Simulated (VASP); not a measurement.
Set up this calculation in VASP 6.6.1, as the native input.

```
Task                   : single point
Functional             : LDA
Potentials or basis    : VASP PAW LDA potentials, release 64 (Sn_d, I)
Cutoff                 : 500 eV
k mesh                 : 4 × 4 × 4
Occupations            : gaussian, width 0.01 eV
Spin                   : no spin polarisation
Dipole correction      : no
Further INCAR settings : ALGO = Normal; EDIFF = 1e-06; NBANDS = 21
```

The structure of SnI2 lies in POSCAR:

```
SnI2
1.0
    0.0000000000      3.9144023984      3.9144023984
    3.9144023984      0.0000000000      3.9144023984
    3.9144023984      3.9144023984      0.0000000000
Sn I
1 2
Direct
    0.0000000000      0.0000000000      0.0000000000
    0.2500000000      0.2500000000      0.2500000000
    0.7500000000      0.7500000000      0.7500000000
```

These files were run (other wordings do the same):

INCAR

```
PREC = Accurate
ENCUT = 500
EDIFF = 1E-6
ISMEAR = 0
SIGMA = 0.01
LREAL = F
LASPH = T
NELM = 120
ALGO = Normal
ISIF = 2
LWAVE = F
LCHARG = F
GGA = CA
NBANDS = 21
GGA_COMPAT = F
```

KPOINTS

```
Automatic mesh
0
Gamma
  4 4 4
```

Potentials or basis: VASP PAW LDA potentials, release 64 (Sn_d, I).

Command:

```bash
$ cat potpaw_LDA.64/Sn_d/POTCAR potpaw_LDA.64/I/POTCAR > POTCAR
$ mpirun -np 1 vasp_std > vasp.out
```

It gave:

```json
{
  "Pressure": "-2.4 GPa",
  "Band gap on the k mesh": "1.29 eV (least direct gap 1.57 eV)"
}
```

Caveat: the structure was generated, so it needn't be the stable form of SnI2; spin-orbit coupling is left out, which moves the levels of the heavy elements.

Wall time 19 s on 1 thread of Intel Xeon 8481C, with other jobs on the host, peak memory 0.2 GiB.
